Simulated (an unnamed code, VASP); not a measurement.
## SiO2: VASP beside the unnamed code

```
Si O
1.0
    -2.43523    2.36035    3.74400
     2.36035   -2.43523    3.74400
     2.38775    2.38775   -3.79148
Si O
2 4
Direct
  0.00000 0.00000 0.00000
  0.75000 0.25000 0.50000
  0.99838 0.62500 0.87338
  0.37500 0.24838 0.37338
  0.75162 0.12500 0.12662
  0.87500 0.00162 0.62662
```

Change from the starting cell: equal xy, yz and zx shear strains of -2 %, crystal datasets.

Alike in both runs: task electric field gradients; functional PBEsol; k mesh 7 × 7 × 7; occupations fermi-dirac, width 0.03 eV; no spin polarisation.

|  | VASP | unnamed code |
| --- | --- | --- |
| version | VASP 6.6.1 | unnamed code |
| potentials or method | VASP PAW PBE potentials, release 64 (Si, O), cutoff 520 eV | all-electron PAW with datasets made for the crystal, scalar-relativistic |

The unnamed code gave:

| Property | Result |
| --- | --- |
| gap on the k mesh at the Fermi level (eV) | 5.94 |
| pressure (GPa) | 1.2 |
| traceless stress, the component that is largest in VASP (GPa) | 3.72 |
| rms of the force components (eV/Å) | 0.494 |
| size of Vzz on the site where it differs most (V/Å²) | 81.2 |

**Question.** What did VASP give for the same quantities?

**Answer.** gap on the k mesh at the Fermi level (eV): 5.93; pressure (GPa): 1.9; traceless stress, the component that is largest in VASP (GPa): 3.78; rms of the force components (eV/Å): 0.506; size of Vzz on the site where it differs most (V/Å²): 79.2.

VASP's potentials were made for PBE, not for PBEsol. Atom by atom the forces differ by 0.022 eV/Å (rms over components). The unnamed code ran all-electron here, and VASP with PAW potentials.

How long it took:

|  | VASP | unnamed code |
| --- | --- | --- |
| wall time | not given | 59 s |
| run on | 1 core | 2 threads |
| processor | virtual AMD Turin | Arm Neoverse V2 |
| launch command | `mpirun -np 1 vasp_std > vasp.out` | `dft run input.yaml --threads 2 --pin off --max-ram 8192MiB --backend cpu --events-out ev --progress --plain --runs-dir out` |

Each time is that of a single run on a host shared with other jobs, which can slow it. A time includes anything else that the run computed. The unnamed code was a development build. These times show the scale of the cost.
